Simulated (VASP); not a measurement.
# VRu (Pm-3m) in VASP: single point with LDA

Aim: the single point of VRu with LDA.

Everything below comes from runs of VASP 6.6.1. Logs are shortened: lines on timing, memory, paths and dates and some standing lists are left out, and cuts for length are marked.

### Step 1. The cell of the first run

Symmetry: Pm-3m, No. 221, cubic system. Conventional cell: a = 2.990 Å, b = 2.990 Å, c = 2.990 Å, α = 90.00°, β = 90.00°, γ = 90.00°. V (site symmetry m-3m) has 8 Ru at 2.59 Å and 6 V at 2.99 Å within 3.4 Å. Within 3.4 Å of Ru (site symmetry m-3m) lie 8 V at 2.59 Å and 6 Ru at 2.99 Å.

### Step 2. Single point, LDA, non-collinear spin, typed start

Input file INCAR:

```
ALGO = Normal ; EDIFF = 1E-6
ENCUT = 500 ; GGA_COMPAT = False
ISIF = 2 ; ISMEAR = 1
LASPH = True ; LCHARG = True
LMAXMIX = 4 ; LNONCOLLINEAR = True
LORBIT = 11 ; LREAL = False
LVHAR = True ; LWAVE = False
MAGMOM = 0.866 0.866 0.866 0 0 0 ; NBANDS = 39
NELM = 200 ; PREC = Accurate
SIGMA = 0.1
```

Input file KPOINTS:

```
k-points
0
Gamma
  5 5 5
```

Input file POSCAR:

```
VRu
1.0
    2.9900000000      0.0000000000      0.0000000000
    0.0000000000      2.9900000000      0.0000000000
    0.0000000000      0.0000000000      2.9900000000
V Ru
1 1
Direct
    0.5000000000      0.5000000000      0.5000000000
    0.0000000000      0.0000000000      0.0000000000
```

Potentials or basis: VASP PAW LDA potentials, release 64 (V_sv, Ru_pv).

Command:

```bash
cat potpaw_LDA.64/V_sv/POTCAR potpaw_LDA.64/Ru_pv/POTCAR > POTCAR
mpirun -np 1 vasp_ncl > vasp.out
```

OUTCAR:

```text
EDIFF = 1E-6
   ENCUT = 500
   ISIF = 2
   ISMEAR = 1
   LASPH = True
   LNONCOLLINEAR = True
   LORBIT = 11
   LREAL = False
   NELM = 200
   PREC = Accurate

 ion  position               nearest neighbor table
   1  0.500  0.500  0.500-   2 2.59   2 2.59   2 2.59   2 2.59   2 2.59   2 2.59   2 2.59   2 2.59

   2  0.000  0.000  0.000-   1 2.59   1 2.59   1 2.59   1 2.59   1 2.59   1 2.59   1 2.59   1 2.59

  LATTYP: Found a simple cubic cell.
 ALAT       =     2.9900000000

  Lattice vectors:

 A1 = (   2.9900000000,   0.0000000000,   0.0000000000)
 A2 = (   0.0000000000,   2.9900000000,   0.0000000000)
 A3 = (   0.0000000000,   0.0000000000,   2.9900000000)

Analysis of symmetry for initial positions (statically):
=====================================================================
 Subroutine PRICEL returns:
 Original cell was already a primitive cell.

 Routine SETGRP: Setting up the symmetry group for a
 simple cubic supercell.

 Subroutine GETGRP returns: Found 48 space group operations
 (whereof 48 operations were pure point group operations)
 out of a pool of 48 trial point group operations.

The static configuration has the point symmetry O_h .

Analysis of symmetry for dynamics (positions and initial velocities):
=====================================================================
 Subroutine PRICEL returns:
 Original cell was already a primitive cell.

 Routine SETGRP: Setting up the symmetry group for a
 simple cubic supercell.

 Subroutine GETGRP returns: Found 48 space group operations
 (whereof 48 operations were pure point group operations)
 out of a pool of 48 trial point group operations.

The dynamic configuration has the point symmetry O_h .

Analysis of structural, dynamic, and magnetic symmetry:
=====================================================================
 Subroutine PRICEL returns:
 Original cell was already a primitive cell.

 Routine SETGRP: Setting up the symmetry group for a
 simple cubic supercell.

 Subroutine GETGRP returns: Found  6 space group operations
 (whereof  6 operations were pure point group operations)
 out of a pool of 48 trial point group operations.

The overall configuration has the point symmetry S_6 .

 Subroutine INISYM returns: Found  6 space group operations
 (whereof  6 operations are pure point group operations),
 and found     1 'primitive' translations

----------------------------------------------------------------------------------------

                                     Primitive cell

  volume of cell :      26.7309

  direct lattice vectors                    reciprocal lattice vectors
     2.990000000  0.000000000  0.000000000     0.334448161  0.000000000  0.000000000
     0.000000000  2.990000000  0.000000000     0.000000000  0.334448161  0.000000000
     0.000000000  0.000000000  2.990000000     0.000000000  0.000000000  0.334448161

  length of vectors
     2.990000000  2.990000000  2.990000000     0.334448161  0.334448161  0.334448161

  position of ions in fractional coordinates (direct lattice)
     0.500000000  0.500000000  0.500000000
     0.000000000  0.000000000  0.000000000

  ion indices of the primitive-cell ions
   primitive index   ion index
                 1           1
                 2           2

----------------------------------------------------------------------------------------

 KPOINTS: k-points

Automatic generation of k-mesh.
 Grid dimensions read from file:
 generate k-points for:    5    5    5

 Generating k-lattice:

  Cartesian coordinates                     Fractional coordinates (reciprocal lattice)
     0.066889632  0.000000000  0.000000000     0.200000000  0.000000000  0.000000000
     0.000000000  0.066889632  0.000000000     0.000000000  0.200000000  0.000000000
     0.000000000  0.000000000  0.066889632     0.000000000  0.000000000  0.200000000

  Length of vectors
     0.066889632  0.066889632  0.066889632

  Shift w.r.t. Gamma in fractional coordinates (k-lattice)
     0.000000000  0.000000000  0.000000000

 Subroutine IBZKPT returns following result:
 ===========================================

 Found     23 irreducible k-points:

 Following reciprocal coordinates:
            Coordinates               Weight
  0.000000  0.000000  0.000000      1.000000
  0.200000  0.000000  0.000000      6.000000
  0.400000  0.000000  0.000000      6.000000
  0.200000  0.200000  0.000000      6.000000
 -0.200000  0.200000  0.000000      6.000000
  0.400000  0.200000  0.000000      6.000000
[... 15 lines left out ...]
  0.400000  0.400000  0.400000      2.000000
 -0.400000  0.400000  0.400000      6.000000
   k-points           NKPTS =     23   k-points in BZ     NKDIM =     23   number of bands    NBANDS=     39
   number of dos      NEDOS =    301   number of ions     NIONS =      2
   total plane-waves  NPLWV =  13824
   dimension x,y,z NGX =    24 NGY =   24 NGZ =   24
   dimension x,y,z NGXF=    48 NGYF=   48 NGZF=   48
   ions per type =               1   1
   NGX,Y,Z   is equivalent  to a cutoff of  13.34, 13.34, 13.34 a.u.
   NGXF,Y,Z  is equivalent  to a cutoff of  26.69, 26.69, 26.69 a.u.
 SYSTEM =  unknown system
   PREC   = accura    normal or accurate (medium, high low for compatibility)
   ISTART =      0    job   : 0-new  1-cont  2-samecut
   ICHARG =      2    charge: 1-file 2-atom 10-const
   ISPIN  =      1    spin polarized calculation?
   LNONCOLLINEAR =      T non collinear calculations
   LSORBIT =      F    spin-orbit coupling
   LASPH  =      T    aspherical Exc in radial PAW
   ENCUT  =  500.0 eV  36.75 Ry    6.06 a.u.   5.45  5.45  5.45*2*pi/ulx,y,z
   NELM   =    200;   NELMIN=  2; NELMDL= -5     # of ELM steps
   EDIFF  = 0.1E-05   stopping-criterion for ELM
   LREAL  =      F    real-space projection
   EDIFFG = 0.1E-04   stopping-criterion for IOM
   NSW    =      0    number of steps for IOM
   IBRION =     -1    ionic relax: 0-MD 1-quasi-New 2-CG
   NFREE  =      0    steps in history (QN), initial steepest desc. (CG)
   ISIF   =      2    stress and relaxation
   ISYM   =      2    0-nonsym 1-usesym 2-fastsym
   POTIM  = 0.5000    time-step for ionic-motion
   TEBEG  =    0.0;   TEEND  =   0.0 temperature during run
   PSTRESS=    0.0 pullay stress
   NELECT =      27.0000    total number of electrons
   NUPDOWN=      -1.0000    fix difference up-down
   EMIN   =  10.00;   EMAX   =-10.00  energy-range for DOS
   EFERMI =   0.00;   METHOD = LEGACY
   ISMEAR =     1;   SIGMA  =   0.10  broadening in eV -4-tet -1-fermi 0-gaus
   EFERMI_NEDOS =   21; number of points for ismear=-14 and -15
   IALGO  =     38    algorithm
   IMIX   =      4    mixing-type and parameters
     AMIX     =   0.40;   BMIX     =  1.00
     AMIX_MAG =   1.60;   BMIX_MAG =  1.00
  volume/ion in A,a.u.               =      13.37        90.19
  Fermi-wavevector in a.u.,A,eV,Ry     =   1.642574  3.104014 36.709182  2.698049
  Thomas-Fermi vector in A             =   2.732853
   LORBIT       =     11    0 simple, 1 ext, 2 COOP (PROOUT), +10 PAW based schemes
   GGA     = CA    functional components
   LHFCALC =     F    Hartree Fock is set to
   AEXX    =    0.0000 exact exchange contribution
   IVDW    =     0    specifies the selected vdW correction
   LEPSILON=     F    determine dielectric tensor
   LRPA    =     F    only Hartree local field effects (RPA)
 Methfessel and Paxton  Order N= 1 SIGMA  =   0.10
  energy-cutoff  :      500.00
  volume of cell :       26.73
 maximum number of plane-waves:      1382
 NGX is ok and might be reduce to    24

 number of electron      26.9999991 magnetization       0.0253631      0.0253631      0.0253631

 Free energy of the ion-electron system (eV)
  ---------------------------------------------------
  ext. energy  EPLUGINS =         0.00000000
  ---------------------------------------------------
  free energy    TOTEN  =       -21.04741535 eV

  energy without entropy =      -21.04351481  energy(sigma->0) =      -21.04611517

 E-fermi :  11.8727     XC(G=0): -13.8911

 val. band max:       11.8630798723   @ k =   0.0000  -0.4000   0.2000
 cond. band min:      12.0711425224   @ k =   0.4000   0.2000   0.2000
 fundamental gap:      0.2080626501
 Fermi energy:        11.8726786355

 k-point     1 :       0.0000    0.0000    0.0000
  band No.  band energies     occupation
      1     -52.2095      1.00000
      2     -52.1694      1.00000
      3     -31.0433      1.00000
      4     -31.0433      1.00000
      5     -31.0433      1.00000
      6     -31.0420      1.00000
[... 31 lines left out ...]
     38      21.2387      0.00000
     39      21.2388      0.00000

 k-point     2 :       0.2000    0.0000    0.0000
  band No.  band energies     occupation
      1     -52.2045      1.00000
      2     -52.1644      1.00000
      3     -31.1036      1.00000
      4     -31.1023      1.00000
      5     -31.0300      1.00000
      6     -31.0300      1.00000
[... 874 lines left out ...]
 k-point    23 :      -0.4000    0.4000    0.4000
  band No.  band energies     occupation
      1     -52.1645      1.00000
      2     -52.1243      1.00000
      3     -31.1814      1.00000
      4     -31.1802      1.00000
      5     -31.1719      1.00000
      6     -31.1719      1.00000
[... 31 lines left out ...]
     38      20.8387      0.00000
     39      20.8536      0.00000

------------------------ aborting loop because EDIFF is reached ----------------------------------------

  FORCE on cell =-STRESS in cart. coord.  units (eV):
  Direction    XX          YY          ZZ          XY          YZ          ZX
  --------------------------------------------------------------------------------------
  -------------------------------------------------------------------------------------
  Total       -1.7242686     -1.7242686     -1.7242686      0.0000285      0.0000285      0.0000285
  in kB     -103.3479689   -103.3479689   -103.3479689      0.0017053      0.0017053      0.0017053
  external PRESSURE =    -103.3479689 kB  Pullay stress =       0.0000000 kB

 VOLUME and BASIS-vectors are now :
 -----------------------------------------------------------------------------
  energy-cutoff  :      500.00
  volume of cell :       26.73
      direct lattice vectors                 reciprocal lattice vectors
     2.990000000  0.000000000  0.000000000     0.334448161  0.000000000  0.000000000
     0.000000000  2.990000000  0.000000000     0.000000000  0.334448161  0.000000000
     0.000000000  0.000000000  2.990000000     0.000000000  0.000000000  0.334448161

 POSITION                                       TOTAL-FORCE (eV/Angst)
 -----------------------------------------------------------------------------------
      1.49500      1.49500      1.49500         0.000000      0.000000      0.000000
      0.00000      0.00000      0.00000         0.000000      0.000000      0.000000
 -----------------------------------------------------------------------------------
    total drift:                                0.000000     -0.000000     -0.000000

  FREE ENERGIE OF THE ION-ELECTRON SYSTEM (eV)
  ---------------------------------------------------
  free  energy   TOTEN  =       -21.0474153458 eV

  energy  without entropy=      -21.0435148107  energy(sigma->0) =      -21.04611517

 total charge

# of ion       s       p       d       tot
------------------------------------------
    1        2.334   6.265   3.021  11.620
    2        0.424   6.301   6.008  12.733
--------------------------------------------------
tot          2.758  12.566   9.030  24.353

 magnetization (x)

# of ion       s       p       d       tot
------------------------------------------
    1        0.000   0.000   0.022   0.022
    2       -0.000   0.000   0.000   0.001
--------------------------------------------------
tot          0.000   0.001   0.022   0.023

 magnetization (y)

# of ion       s       p       d       tot
------------------------------------------
    1        0.000   0.000   0.022   0.022
    2       -0.000   0.000   0.000   0.001
--------------------------------------------------
tot          0.000   0.001   0.022   0.023

 magnetization (z)

# of ion       s       p       d       tot
------------------------------------------
    1        0.000   0.000   0.022   0.022
    2       -0.000   0.000   0.000   0.001
--------------------------------------------------
tot          0.000   0.001   0.022   0.023
```

It took 40 s on 1 thread of Intel Xeon 8481C, shared host; peak memory 0.19 GiB.

What came out:

* Free energy: -21.0474 eV
* Pressure: -10.3 GPa
* Band gap on the k mesh: zero (bands 27 and 28 overlap by 1.67 eV)
* Net moment: 0.04 μB per cell
* Valence electrons inside the program's atomic spheres: V 11.62; Ru 12.73

Moments on the atoms (μB; x, y, z):
```
V   0.02 0.02 0.02
Ru  0.00 0.00 0.00
```

Caveat: the k points lie up to 0.42 Å⁻¹ apart, too coarse for converged energies and pressures of a metal.

The gap in the log of VASP goes by the Fermi energy; the results here count the filled bands.